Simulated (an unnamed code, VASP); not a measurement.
**PbO: VASP beside the unnamed code**

INCAR

```
PREC = Accurate
ENCUT = 600
EDIFF = 1E-6
ISMEAR = 0
SIGMA = 0.1
LREAL = F
LASPH = T
NELM = 100
ALGO = Normal
ISIF = 3
LWAVE = F
LCHARG = F
GGA = PE
IBRION = 2
NSW = 90
EDIFFG = -0.04
```

The input KPOINTS:

```
Automatic mesh
0
Gamma
  6 6 4
```

Contents of POSCAR:

```
PbO
1.0
    3.3238556173      0.0000000000      0.0000000000
    0.0000000000      3.3238556173      0.0000000000
    0.0000000000      0.0000000000      4.3566250413
Pb O
1 1
Direct
    0.5000000000      0.5000000000      0.5000000000
    0.0000000000      0.0000000000      0.0000000000
```

Input for the unnamed code:

```yaml
crystal:
  lattice:
    - [3.3238556173, 0.0, 0.0]
    - [0.0, 3.3238556173, 0.0]
    - [0.0, 0.0, 4.3566250413]
  atoms:
    - { symbol: Pb, position: [0.5, 0.5, 0.5] }
    - { symbol: O, position: [0.0, 0.0, 0.0] }
basis:
  ecutwfc: 420
kpoints:
  mp_grid: { grid: [6, 6, 4] }
hamiltonian:
  xc: pbe
scf:
  occupations: { method: gaussian, width: 0.1 }
  lower_state_search: "off"
output:
  forces: true
  stress: true
  eigenvalues: true
relax:
  adjacent_minimum: "off"
  f_tol: 0.04
  max_steps: 70
  cell: { stress_tol: 0.4 }
```

Alike in both runs: task relaxation of cell and atoms; functional PBE; k mesh 6 × 6 × 4; occupations gaussian, width 0.1 eV; no spin polarisation.

```csv
,VASP,unnamed code
version,VASP 6.6.1,unnamed code
potentials or method,"VASP PAW PBE potentials, release 64 (Pb_d, O), cutoff 600 eV","scalar-relativistic, plane waves, PAW"
valence electrons in the cell,20,20
```

|  | VASP | unnamed code | unnamed code less VASP |
| --- | --- | --- | --- |
| gap on the k mesh at the Fermi level, each at its own relaxed structure (eV) | 0.51 | 0.51 | -0.002 |
| relaxed volume (Å³/atom) | 16.56 | 16.59 | +0.033 |
| relaxed cell length with the largest relative difference (Å) | 3.210 | 3.213 | +0.0028 |

Neither program's run includes spin-orbit coupling. Noted on VASP's run: the volume moved by over 15 %.

How long it took:

|  | VASP | unnamed code |
| --- | --- | --- |
| wall time | not given | 16 s |
| run on | 1 core | 1 thread |
| processor | Intel Xeon 6975P-C (Granite Rapids) | Arm Neoverse V1 |
| launch command | `mpirun -np 1 vasp_std > vasp.out` | `dft run input.yaml --threads 1 --pin off --max-ram 2560MiB --backend cpu --events-out ev --progress --plain --runs-dir out` |

Each run was timed once on a shared host, so it is rough. The unnamed code's time covers its whole relaxation, of 11 steps. The unnamed code was a development build. These times show the scale of the cost.
